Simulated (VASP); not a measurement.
# Sr (P6/mmm) in VASP: a series of runs

The runs below take Sr through single point, with LDA.

All numbers are computed with VASP 6.6.1; they aren't measurements. Logs are shortened: lines on timing, memory, paths and dates and some standing lists are left out, and cuts for length are marked.

### 1 The cell of the first run

It takes space group P6/mmm (No. 191, hexagonal). Conventional cell: a = 6.302 Å, b = 6.302 Å, c = 3.745 Å, α = 90.00°, β = 90.00°, γ = 120.00°. Sr (site symmetry 6/mmm) has 14 Sr at 3.74 to 4.09 Å within 4.9 Å. Within 4.8 Å of Sr (site symmetry -6m2) lie 11 Sr at 3.64 to 4.09 Å.

This isn't the form of Sr at room conditions, which is fcc.

### 2 Single point, LDA (42.93 Å³/atom)

INCAR

```
ALGO = Normal ; EDIFF = 1E-7
ENCUT = 520 ; GGA = CA
ISIF = 2 ; ISMEAR = -1
LASPH = T ; LCHARG = F
LREAL = F ; LWAVE = F
NBANDS = 22 ; NELM = 100
PREC = Accurate ; SIGMA = 0.1
```

KPOINTS

```
k-points
0
Gamma
  6 6 9
```

POSCAR

```
Sr
1.0
    6.3019319462      0.0000000000      0.0000000000
   -3.1509659731      5.4576331583      0.0000000000
    0.0000000000      0.0000000000      3.7449487415
Sr
3
Direct
    0.0000000000      0.0000000000      0.0000000000
    0.3333333333      0.6666666667      0.5000000000
    0.6666666667      0.3333333333      0.5000000000
```

Potentials or basis: VASP PAW LDA potentials, release 64 (Sr_sv).

The run is started by

```bash
$ cat potpaw_LDA.64/Sr_sv/POTCAR > POTCAR
$ mpirun -np 1 vasp_std > vasp.out
```

OUTCAR:

```text
EDIFF = 1E-7
   ENCUT = 520
   GGA = CA
   ISIF = 2
   ISMEAR = -1
   LASPH = T
   LREAL = F
   NELM = 100
   PREC = Accurate

 ion  position               nearest neighbor table
   1  0.000  0.000  0.000-   2 4.09   3 4.09   2 4.09   3 4.09   2 4.09   2 4.09   3 4.09   3 4.09
                             3 4.09   3 4.09   2 4.09   2 4.09
   2  0.333  0.667  0.500-   3 3.64   3 3.64   3 3.64   1 4.09   1 4.09   1 4.09   1 4.09   1 4.09
                             1 4.09
   3  0.667  0.333  0.500-   2 3.64   2 3.64   2 3.64   1 4.09   1 4.09   1 4.09   1 4.09   1 4.09
                             1 4.09

  LATTYP: Found a hexagonal cell.
 ALAT       =     6.3019319462
 C/A-ratio  =     0.5942540753

  Lattice vectors:

 A1 = (   6.3019319462,   0.0000000000,   0.0000000000)
 A2 = (  -3.1509659731,   5.4576331583,   0.0000000000)
 A3 = (   0.0000000000,   0.0000000000,   3.7449487415)

Analysis of symmetry for initial positions (statically):
=====================================================================
 Subroutine PRICEL returns:
 Original cell was already a primitive cell.

 Routine SETGRP: Setting up the symmetry group for a
 hexagonal supercell.

 Subroutine GETGRP returns: Found 24 space group operations
 (whereof 24 operations were pure point group operations)
 out of a pool of 24 trial point group operations.

The static configuration has the point symmetry D_6h.

Analysis of symmetry for dynamics (positions and initial velocities):
=====================================================================
 Subroutine PRICEL returns:
 Original cell was already a primitive cell.

 Routine SETGRP: Setting up the symmetry group for a
 hexagonal supercell.

 Subroutine GETGRP returns: Found 24 space group operations
 (whereof 24 operations were pure point group operations)
 out of a pool of 24 trial point group operations.

The dynamic configuration has the point symmetry D_6h.

 Subroutine INISYM returns: Found 24 space group operations
 (whereof 24 operations are pure point group operations),
 and found     1 'primitive' translations

----------------------------------------------------------------------------------------

                                     Primitive cell

  volume of cell :     128.8024

  direct lattice vectors                    reciprocal lattice vectors
     6.301931946  0.000000000  0.000000000     0.158681498  0.091614805  0.000000000
    -3.150965973  5.457633158  0.000000000     0.000000000  0.183229611  0.000000000
     0.000000000  0.000000000  3.744948742     0.000000000  0.000000000  0.267026352

  length of vectors
     6.301931946  6.301931946  3.744948742     0.183229611  0.183229611  0.267026352

  position of ions in fractional coordinates (direct lattice)
     0.000000000  0.000000000  0.000000000
     0.333333333  0.666666667  0.500000000
     0.666666667  0.333333333  0.500000000

  ion indices of the primitive-cell ions
   primitive index   ion index
                 1           1
                 2           2
                 3           3

----------------------------------------------------------------------------------------

 KPOINTS: k-points

Automatic generation of k-mesh.
 Grid dimensions read from file:
 generate k-points for:    6    6    9

 Generating k-lattice:

  Cartesian coordinates                     Fractional coordinates (reciprocal lattice)
     0.026446916  0.015269134  0.000000000     0.166666667  0.000000000  0.000000000
     0.000000000  0.030538268  0.000000000     0.000000000  0.166666667  0.000000000
     0.000000000  0.000000000  0.029669595     0.000000000  0.000000000  0.111111111

  Length of vectors
     0.030538268  0.030538268  0.029669595

  Shift w.r.t. Gamma in fractional coordinates (k-lattice)
     0.000000000  0.000000000  0.000000000

 Subroutine IBZKPT returns following result:
 ===========================================

 Found     35 irreducible k-points:

 Following reciprocal coordinates:
            Coordinates               Weight
  0.000000  0.000000  0.000000      1.000000
  0.166667  0.000000  0.000000      6.000000
  0.333333  0.000000  0.000000      6.000000
  0.500000 -0.000000  0.000000      3.000000
  0.166667  0.166667  0.000000      6.000000
  0.333333  0.166667  0.000000     12.000000
[... 16 lines left out ...]
  0.166667  0.000000  0.333333     12.000000
  0.333333  0.000000  0.333333     12.000000
 [... further k-points ...]
   k-points           NKPTS =     35   k-points in BZ     NKDIM =     35   number of bands    NBANDS=     22
   number of dos      NEDOS =    301   number of ions     NIONS =      3
   total plane-waves  NPLWV =  64512
   dimension x,y,z NGX =    48 NGY =   48 NGZ =   28
   dimension x,y,z NGXF=    96 NGYF=   96 NGZF=   56
   ions per type =               3
   NGX,Y,Z   is equivalent  to a cutoff of  12.66, 12.66, 12.43 a.u.
   NGXF,Y,Z  is equivalent  to a cutoff of  25.32, 25.32, 24.86 a.u.
 SYSTEM =  unknown system
   PREC   = accura    normal or accurate (medium, high low for compatibility)
   ISTART =      0    job   : 0-new  1-cont  2-samecut
   ICHARG =      2    charge: 1-file 2-atom 10-const
   ISPIN  =      1    spin polarized calculation?
   LNONCOLLINEAR =      F non collinear calculations
   LSORBIT =      F    spin-orbit coupling
   LASPH  =      T    aspherical Exc in radial PAW
   ENCUT  =  520.0 eV  38.22 Ry    6.18 a.u.  11.72 11.72  6.96*2*pi/ulx,y,z
   NELM   =    100;   NELMIN=  2; NELMDL= -5     # of ELM steps
   EDIFF  = 0.1E-06   stopping-criterion for ELM
   LREAL  =      F    real-space projection
   EDIFFG = 0.1E-05   stopping-criterion for IOM
   NSW    =      0    number of steps for IOM
   IBRION =     -1    ionic relax: 0-MD 1-quasi-New 2-CG
   NFREE  =      0    steps in history (QN), initial steepest desc. (CG)
   ISIF   =      2    stress and relaxation
   ISYM   =      2    0-nonsym 1-usesym 2-fastsym
   POTIM  = 0.5000    time-step for ionic-motion
   TEBEG  =    0.0;   TEEND  =   0.0 temperature during run
   PSTRESS=    0.0 pullay stress
   NELECT =      30.0000    total number of electrons
   NUPDOWN=      -1.0000    fix difference up-down
   EMIN   =  10.00;   EMAX   =-10.00  energy-range for DOS
   EFERMI =   0.00;   METHOD = LEGACY
   ISMEAR =    -1;   SIGMA  =   0.10  broadening in eV -4-tet -1-fermi 0-gaus
   EFERMI_NEDOS =   21; number of points for ismear=-14 and -15
   IALGO  =     38    algorithm
   IMIX   =      4    mixing-type and parameters
     AMIX     =   0.40;   BMIX     =  1.00
     AMIX_MAG =   1.60;   BMIX_MAG =  1.00
  volume/ion in A,a.u.               =      42.93       289.73
  Fermi-wavevector in a.u.,A,eV,Ry     =   1.007258  1.903441 13.804037  1.014568
  Thomas-Fermi vector in A             =   2.140051
   LORBIT       =      0    0 simple, 1 ext, 2 COOP (PROOUT), +10 PAW based schemes
   GGA     = CA    functional components
   LHFCALC =     F    Hartree Fock is set to
   AEXX    =    0.0000 exact exchange contribution
   IVDW    =     0    specifies the selected vdW correction
   LEPSILON=     F    determine dielectric tensor
   LRPA    =     F    only Hartree local field effects (RPA)
 non-spin polarized calculation
  energy-cutoff  :      520.00
  volume of cell :      128.80
 maximum number of plane-waves:      3486
 NGX is ok and might be reduce to    48

 number of electron      29.9999999 magnetization

 Free energy of the ion-electron system (eV)
  ---------------------------------------------------
  ext. energy  EPLUGINS =         0.00000000
  ---------------------------------------------------
  free energy    TOTEN  =        -5.49847622 eV

  energy without entropy =       -5.36706950  energy(sigma->0) =       -5.43277286

 E-fermi :   2.2839     XC(G=0):  -8.3704

 val. band max:        2.2547215926   @ k =   0.1667   0.0000   0.2222
 cond. band min:       2.2963826053   @ k =   0.1667   0.1667   0.4444
 fundamental gap:      0.0416610127
 Fermi energy:         2.2838817597

 k-point     1 :       0.0000    0.0000    0.0000
  band No.  band energies     occupation
      1     -33.7134      2.00000
      2     -33.6527      2.00000
      3     -33.5981      2.00000
      4     -16.0100      2.00000
      5     -16.0100      2.00000
      6     -15.8241      2.00000
[... 14 lines left out ...]
     21       5.2607      0.00000
     22       5.2607      0.00000

 k-point     2 :       0.1667    0.0000    0.0000
  band No.  band energies     occupation
      1     -33.7094      2.00000
      2     -33.6562      2.00000
      3     -33.5987      2.00000
      4     -16.0368      2.00000
      5     -16.0127      2.00000
      6     -15.7878      2.00000
[... 14 lines left out ...]
     21       4.9312      0.00000
     22       5.4367      0.00000

 k-point     3 :       0.3333    0.0000    0.0000
  band No.  band energies     occupation
      1     -33.6993      2.00000
      2     -33.6651      2.00000
      3     -33.6000      2.00000
      4     -16.0759      2.00000
      5     -15.9836      2.00000
      6     -15.7420      2.00000
[... 14 lines left out ...]
     21       4.2827      0.00000
     22       5.3631      0.00000

 k-point     4 :       0.5000   -0.0000    0.0000
  band No.  band energies     occupation
      1     -33.6912      2.00000
      2     -33.6725      2.00000
      3     -33.6007      2.00000
      4     -16.0917      2.00000
      5     -15.9352      2.00000
      6     -15.8141      2.00000
[... 14 lines left out ...]
     21       4.1773      0.00000
     22       5.2689      0.00000

 k-point     5 :       0.1667    0.1667    0.0000
  band No.  band energies     occupation
      1     -33.7023      2.00000
      2     -33.6624      2.00000
      3     -33.5997      2.00000
      4     -16.0560      2.00000
      5     -16.0086      2.00000
      6     -15.7419      2.00000
[... 417 lines left out ...]
 k-point    22 :       0.0000    0.0000    0.3333
  band No.  band energies     occupation
      1     -33.6906      2.00000
      2     -33.6334      2.00000
      3     -33.5799      2.00000
      4     -15.9719      2.00000
      5     -15.9719      2.00000
      6     -15.9393      2.00000
[... 14 lines left out ...]
     21       4.9305      0.00000
     22       4.9305      0.00000

 k-point    23 :       0.1667    0.0000    0.3333
  band No.  band energies     occupation
      1     -33.6872      2.00000
      2     -33.6367      2.00000
      3     -33.5801      2.00000
      4     -15.9843      2.00000
      5     -15.9696      2.00000
      6     -15.9362      2.00000
[... 14 lines left out ...]
     21       4.7966      0.00000
     22       4.8503      0.00000

 k-point    24 :       0.3333    0.0000    0.3333
  band No.  band energies     occupation
      1     -33.6782      2.00000
      2     -33.6454      2.00000
      3     -33.5804      2.00000
      4     -16.0059      2.00000
      5     -15.9796      2.00000
      6     -15.9303      2.00000
[... 14 lines left out ...]
     21       4.6345      0.00000
     22       4.7551      0.00000

 [... further k-points ...]

------------------------ aborting loop because EDIFF is reached ----------------------------------------

  FORCE on cell =-STRESS in cart. coord.  units (eV):
  Direction    XX          YY          ZZ          XY          YZ          ZX
  --------------------------------------------------------------------------------------
  -------------------------------------------------------------------------------------
  Total        1.7155043      1.7155043      1.4747674      0.0000000      0.0000000     -0.0000000
  in kB       21.3392160     21.3392160     18.3446817      0.0000000      0.0000000     -0.0000000
  external PRESSURE =      20.3410379 kB  Pullay stress =       0.0000000 kB

 VOLUME and BASIS-vectors are now :
 -----------------------------------------------------------------------------
  energy-cutoff  :      520.00
  volume of cell :      128.80
      direct lattice vectors                 reciprocal lattice vectors
     6.301931946  0.000000000  0.000000000     0.158681498  0.091614805  0.000000000
    -3.150965973  5.457633158  0.000000000     0.000000000  0.183229611  0.000000000
     0.000000000  0.000000000  3.744948742     0.000000000  0.000000000  0.267026352

 POSITION                                       TOTAL-FORCE (eV/Angst)
 -----------------------------------------------------------------------------------
      0.00000      0.00000      0.00000         0.000000      0.000000      0.000000
     -0.00000      3.63842      1.87247        -0.000000      0.000000      0.000000
      3.15097      1.81921      1.87247         0.000000     -0.000000     -0.000000
 -----------------------------------------------------------------------------------
    total drift:                               -0.000000      0.000000     -0.000000

  FREE ENERGIE OF THE ION-ELECTRON SYSTEM (eV)
  ---------------------------------------------------
  free  energy   TOTEN  =        -5.4984762202 eV

  energy  without entropy=       -5.3670694959  energy(sigma->0) =       -5.43277286
```

Run time: 82 s. Hardware: 1 thread of Intel Xeon 6975P-C (Granite Rapids), shared host; peak memory 0.23 GiB.

What came out:

```
Free energy            : -5.4985 eV
Pressure               : 2.0 GPa
Band gap on the k mesh : zero (bands 15 and 16 overlap by 0.59 eV)
```

Stress tensor (GPa, compression positive):
```
2.13 0.00 0.00
0.00 2.13 0.00
0.00 0.00 1.83
```

Levels at points of the mesh, in eV from the Fermi level:
```
           k point  band 13  band 14  band 15  band 16  band 17  band 18
(0.00, 0.00, 0.00)    -3.94    -0.27     0.36     0.36     0.43     0.43
(0.50, 0.00, 0.00)    -2.39    -2.31    -1.19     0.74     1.07     1.22
```

### 3 Single point, LDA (44.89 Å³/atom)

This run uses another cell than the first one, of 44.89 Å³/atom.

INCAR

```
SYSTEM = Sr
  PREC = Accurate
  ENCUT = 520
  EDIFF = 1E-7
  ISMEAR = -1
  SIGMA = 0.1
  LREAL = .False.
  LASPH = .True.
  NELM = 100
  ALGO = Normal
  ISIF = 2
  LWAVE = .False.
  LCHARG = .False.
  NBANDS = 22
```

KPOINTS

```
regular mesh
0
Gamma
  6 6 9
  0 0 0
```

POSCAR

```
Sr
1.0
    6.3960045011      0.0000000000      0.0000000000
   -3.1980022505      5.5391023806      0.0000000000
    0.0000000000      0.0000000000      3.8008517406
Sr
3
Direct
    0.0000000000      0.0000000000      0.0000000000
    0.3333333333      0.6666666667      0.5000000000
    0.6666666667      0.3333333333      0.5000000000
```

Potentials or basis: VASP PAW LDA potentials, release 64 (Sr_sv).

The run is started by

```bash
$ cat potpaw_LDA.64/Sr_sv/POTCAR > POTCAR
$ mpirun -np 1 vasp_std > vasp.out
```

It took 1.8 min on 1 thread of Intel Xeon 6975P-C (Granite Rapids), shared host; peak memory 0.23 GiB.

It converged, with:

* Free energy: -5.5580 eV
* Pressure: 1.2 GPa
* Band gap on the k mesh: zero (bands 15 and 16 overlap by 0.49 eV)

Stress tensor (GPa, compression positive):
```
1.29 0.00 0.00
0.00 1.29 0.00
0.00 0.00 1.09
```

Levels at points of the mesh, in eV from the Fermi level:
| k point | band 11 | band 12 | band 13 | band 14 | band 15 | band 16 | band 17 | band 18 | band 19 | band 20 |
| --- | --- | --- | --- | --- | --- | --- | --- | --- | --- | --- |
| (0.00, 0.00, 0.00) | -17.96 | -17.96 | -3.90 | -0.24 | 0.31 | 0.31 | 0.38 | 0.38 | 0.66 | 2.08 |
| (0.50, 0.00, 0.00) | -18.00 | -17.97 | -2.41 | -2.34 | -1.17 | 0.63 | 1.05 | 1.22 | 1.24 | 1.39 |

(Continued in part 2 of 2.)

The gap in the log of VASP goes by the Fermi energy; the results here count the filled bands.